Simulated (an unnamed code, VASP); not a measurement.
One calculation of Ge5Br, two programs

```
Ge Br
1.0
     5.48636    0.00000    0.00000
    -2.74318    4.75133    0.00000
     0.00000    0.00000    4.99790
Ge Br
5 1
Direct
  0.33333 0.66667 0.50000
  0.00000 0.52942 0.00000
  0.52942 0.00000 0.00000
  0.47058 0.47058 0.00000
  0.66667 0.33333 0.50000
  0.00000 0.00000 0.50000
```

Change from the starting cell: species swapped into the La5Mg type (P-62m, No. 189).

Alike in both runs: functional PBE; k mesh 6 × 6 × 4; occupations gaussian, width 0.1 eV; no spin polarisation.

The unnamed code relaxed the structure, and its values are those at the end. VASP's run is a single point on that final structure, the one shown.

|  | VASP | unnamed code |
| --- | --- | --- |
| version | VASP 6.6.1 | unnamed code |
| potentials or method | VASP PAW PBE potentials, release 64 (Ge_d, Br) | scalar-relativistic, plane waves, PAW |
| plane-wave cutoff (eV) | 520 | 420 |
| valence electrons in the cell | 77 | 77 |

|  | VASP | unnamed code | unnamed code less VASP |
| --- | --- | --- | --- |
| gap on the k mesh at the Fermi level (eV) | none | none | - |
| pressure (GPa) | 0.0 | 0.0 | -0.02 |

A gap of «none» marks a metal or a gap that the smearing closes.

Cost of the runs:

- unnamed code: 115 s of wall time on 1 thread of an Intel Xeon Platinum 8259CL (Skylake/Cascade Lake), started by `dft run input.yaml --threads 1 --pin off --max-ram 2560MiB --backend cpu --events-out ev --progress --plain --runs-dir out`.

Each run was timed once on a shared host, so it is rough. The unnamed code's time covers its whole relaxation, of 8 steps. The unnamed code was a development build.
